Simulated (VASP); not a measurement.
Set up this calculation in VASP 6.6.1, as the native input.

* Task: single point
* Functional: PBE
* Potentials or basis: VASP PAW PBE potentials, release 64 (Sn_d, O)
* Cutoff: 600 eV
* k mesh: 6 × 6 × 8
* Occupations: gaussian, width 0.02 eV
* Spin: no spin polarisation
* Dipole correction: no
* Further INCAR settings: ALGO = Normal; EDIFF = 1e-06; NBANDS = 35

The structure of SnO2 lies in POSCAR:

```
SnO2
1.0
    4.8274534546      0.0000000000      0.0000000000
    0.0000000000      4.8274534546      0.0000000000
    0.0000000000      0.0000000000      3.2379292951
Sn O
2 4
Direct
    0.0000000000      0.0000000000      0.0000000000
    0.5000000000      0.5000000000      0.5000000000
    0.3065971555      0.3065971555      0.0000000000
    0.6934028445      0.6934028445      0.0000000000
    0.1934028445      0.8065971555      0.5000000000
    0.8065971555      0.1934028445      0.5000000000
```

These files were run (other wordings do the same):

INCAR

```
SYSTEM = SnO2
  ALGO = Normal
  EDIFF = 1E-6
  ENCUT = 600
  GGA = PE
  GGA_COMPAT = .False.
  ISIF = 2
  ISMEAR = 0
  LASPH = .True.
  LCHARG = .True.
  LELF = .True.
  LREAL = .False.
  LVHAR = .True.
  LWAVE = .False.
  NBANDS = 35
  NELM = 120
  PREC = Accurate
  SIGMA = 0.02
```

KPOINTS

```
k-points
0
Gamma
  6 6 8
  0 0 0
```

Potentials or basis: VASP PAW PBE potentials, release 64 (Sn_d, O).

Run with:

```bash
$ cat potpaw_PBE.64/Sn_d/POTCAR potpaw_PBE.64/O/POTCAR > POTCAR
$ mpirun -np 1 vasp_std > vasp.out
```

It gave:

```yaml
Pressure: 0.5 GPa
Largest_force: 0.019 eV/Å
Band_gap_on_the_k_mesh: 0.67 eV
```

Caveat: semilocal functionals underestimate gaps, and a narrow one can read as zero; spin-orbit coupling is left out, which moves the levels of the heavy elements.

Run time: 2.1 min on 1 thread of Intel Xeon 8481C, with other jobs on the host, peak memory 0.28 GiB.
